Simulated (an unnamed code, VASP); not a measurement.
## Cr: VASP beside the unnamed code

```
CELL_PARAMETERS angstrom
2.90245 0.00000 0.00000
0.00000 2.90245 0.00000
0.00000 0.00000 2.90442
ATOMIC_POSITIONS crystal
Cr 0.00000 0.00000 0.00000
Cr 0.50000 0.50000 0.50000
```

Alike in both runs: task single point; functional PBE; k mesh 12 × 12 × 12; occupations fermi-dirac, width 0.05 eV; collinear spin.

|  | VASP | unnamed code |
| --- | --- | --- |
| version | VASP 6.6.1 | unnamed code |
| potentials or method | VASP PAW PBE potentials, release 64 (Cr_pv) | plane waves (420 eV) with PAW, scalar-relativistic |
| plane-wave cutoff (eV) | 500 | 420 |
| valence electrons in the cell | 24 | 28 |

The unnamed code gave:

```
pressure (GPa)                                                : -6.2
traceless stress, the component that is largest in VASP (GPa) : -0.16
net moment per atom (μB)                                      : 0.00
size of the moment on the site where the two differ most (μB) : 1.27
```

Q: What did VASP give for the same quantities?

A: Pressure (GPa): -6.3; traceless stress, the component that is largest in VASP (GPa): -0.16; net moment per atom (μB): 0.00; size of the moment on the site where the two differ most (μB): 1.38.

Site moments also hang on the region over which each program counts them. VASP's potentials hold 24 valence electrons a cell and the unnamed code's 28, so a difference there can come from the potentials and not from the codes.

Cost of the runs:

|  | VASP | unnamed code |
| --- | --- | --- |
| wall time | not given | 13 s |
| run on | 1 core | 1 thread |
| processor | virtual AMD Turin | Intel Xeon Platinum 8259CL (Skylake/Cascade Lake) |
| launch command | `mpirun -np 1 vasp_std > vasp.out` | `dft run input.yaml --threads 1 --pin off --max-ram 3584MiB --backend cpu --events-out ev --progress --plain --runs-dir out` |

Each run was timed once on a host shared with other jobs, which can slow it. A time includes anything else that the run computed. The unnamed code was a development build.
